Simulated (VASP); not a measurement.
The system is KI.

```
K I
1.0
     4.90001    0.00000    0.00000
    -2.45001    4.24353    0.00000
     0.00000    0.00000    8.58999
K I
2 2
Direct
  0.00000 0.00000 0.00000
  0.00000 0.00000 0.50000
  0.33333 0.66667 0.25000
  0.66667 0.33333 0.75000
```

Base run:

```yaml
Program: VASP 6.6.1
Functional: PBE
Potentials_or_basis: VASP PAW PBE potentials, release 64 (K_sv, I)
Cutoff: 500 eV
k_mesh: 6 × 6 × 2
Occupations: gaussian, width 0.01 eV
Spin: no spin polarisation
```

Its results: band gap on the k mesh 3.85 eV; pressure 0.5 GPa.

The run is repeated on the same cell with these changes: dispersion from none to D3(BJ). What comes out?

Band gap on the k mesh 3.85 eV; pressure -0.4 GPa.

Dispersion adds attraction, which lowers the pressure at fixed volume and, as a term added to the energy, leaves the levels alone.

Caveats: spin-orbit coupling is left out, which moves the levels of the heavy elements.

Wall time of the runs with 4 atoms in the input: PBE single point, 32 s; PBE+D3(BJ) single point, 33 s. They ran on one MPI rank of Intel Xeon Platinum 8488C (Sapphire Rapids). Launch command: `mpirun -np 1 vasp_std > vasp.out`. This isn't a like-for-like benchmark. The hosts were shared with other jobs.
